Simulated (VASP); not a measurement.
A run of VASP 6.6.1 is set up as follows.

File INCAR:

```
ALGO = Normal ; EDIFF = 1E-6
ENCUT = 520 ; GGA = PE
ISIF = 2 ; ISMEAR = 0
ISPIN = 2 ; LASPH = True
LCHARG = False ; LMAXMIX = 4
LORBIT = 11 ; LREAL = False
LWAVE = False ; MAGMOM = 0 4 0 0
NBANDS = 29 ; NELM = 150
PREC = Accurate ; SIGMA = 0.1
```

KPOINTS

```
k-points
0
Gamma
  6 6 4
```

Contents of POSCAR:

```
TaMnN2
1.0
    3.5850571998     -0.0000000030      0.0000000000
   -1.7925285973      3.1047506105      0.0000000000
    0.0000000000      0.0000000000      5.4240298521
Ta Mn N
1 1 2
Direct
    0.0000000000      0.0000000000      0.4227387246
    0.0000000000      0.0000000000      0.9008061023
    0.3333333333      0.6666666667      0.5365722165
    0.6666666667      0.3333333333      0.5365722165
```

Potentials or basis: VASP PAW PBE potentials, release 64 (Ta_pv, Mn_pv, N).

Run with:

```bash
$ cat potpaw_PBE.64/Ta_pv/POTCAR potpaw_PBE.64/Mn_pv/POTCAR potpaw_PBE.64/N/POTCAR > POTCAR
$ mpirun -np 1 vasp_std > vasp.out
```

(1) Predict the site moments.

(2) Estimate the largest force.

(3) What does it give for the net moment?

(4) Predict the pressure.

## Answers

(1) Ta -0.04; Mn +4.12; N -0.02 μB.

(2) 0.035 eV/Å.

(3) 4.36 μB per cell.

(4) 0.4 GPa.

Caveat: a cell with one magnetic atom can't hold antiferromagnetic order, which such compounds often take.

Cost: the PBE single point behind this (4 atoms in its input) took 81 s of wall time on one MPI rank of Intel Xeon Platinum 8488C (Sapphire Rapids). The host was shared with other jobs, which can slow a run.
